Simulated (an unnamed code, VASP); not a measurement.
**Two plane-wave programs on Te**

Contents of POSCAR:

```
Te
1.0
    2.3750814730      1.3712539278      1.6402250928
   -2.3750814730      1.3712539278      1.6402250928
    0.0000000000     -2.7425078555      1.6402250928
Te
1
Direct
    0.5000000000      0.5000000000      0.5000000000
```

File INCAR.step1:

```
PREC = Accurate
ENCUT = 520
ISMEAR = 0
SIGMA = 0.15
LREAL = F
LASPH = T
NELM = 60
NBANDS = 9
GGA = PE
ALGO = Normal
EDIFF = 1E-4
LWAVE = T
LCHARG = F
```

The input INCAR.step2:

```
PREC = Accurate
ENCUT = 520
EDIFF = 1E-7
ISMEAR = 0
SIGMA = 0.15
LREAL = F
LASPH = T
NELM = 60
ALGO = Normal
ISIF = 2
LWAVE = F
LCHARG = F
METAGGA = R2SCAN
LMIXTAU = T
NBANDS = 9
ISTART = 1
```

Contents of KPOINTS:

```
regular mesh
0
Gamma
  15 15 15
```

Input for the unnamed code:

```yaml
crystal:
  lattice:
    - [2.375081473, 1.3712539278, 1.6402250928]
    - [-2.375081473, 1.3712539278, 1.6402250928]
    - [0.0, -2.7425078555, 1.6402250928]
  atoms:
    - { symbol: Te, position: [0.5, 0.5, 0.5] }
basis:
  ecutwfc: 500
kpoints:
  mp_grid: { grid: [15, 15, 15] }
hamiltonian:
  xc: r2scan
scf:
  occupations: { method: gaussian, width: 0.15 }
output:
  forces: true
  stress: true
  eigenvalues: true
```

Change from the starting cell: strain +0.030 along x and y, -0.030 along z, atoms carried along.

Alike in both runs: task single point; functional r2SCAN; k mesh 15 × 15 × 15; occupations gaussian, width 0.15 eV; no spin polarisation.

```csv
,VASP,unnamed code
version,VASP 6.6.1,unnamed code
potentials or method,"VASP PAW PBE potentials, release 64 (Te)","scalar-relativistic, plane waves, PAW"
plane-wave cutoff (eV),520,500
valence electrons in the cell,6,16
```

```tsv
	VASP	unnamed code	unnamed code less VASP
gap on the k mesh at the Fermi level (eV)	none	none	-
pressure (GPa)	-0.5	-0.5	+0.04
traceless stress, the component that is largest in VASP (GPa)	0.61	0.61	-0.004
```

VASP's potentials were made for PBE, not for r2SCAN. A gap of «none» marks a metal or a gap that the smearing closes. With one functional, cell and mesh, what is left measures potentials, basis and numerics. VASP's potentials hold 6 valence electrons a cell and the unnamed code's 16, so a difference there can come from the potentials and not from the codes.

Spin-orbit coupling is off throughout.
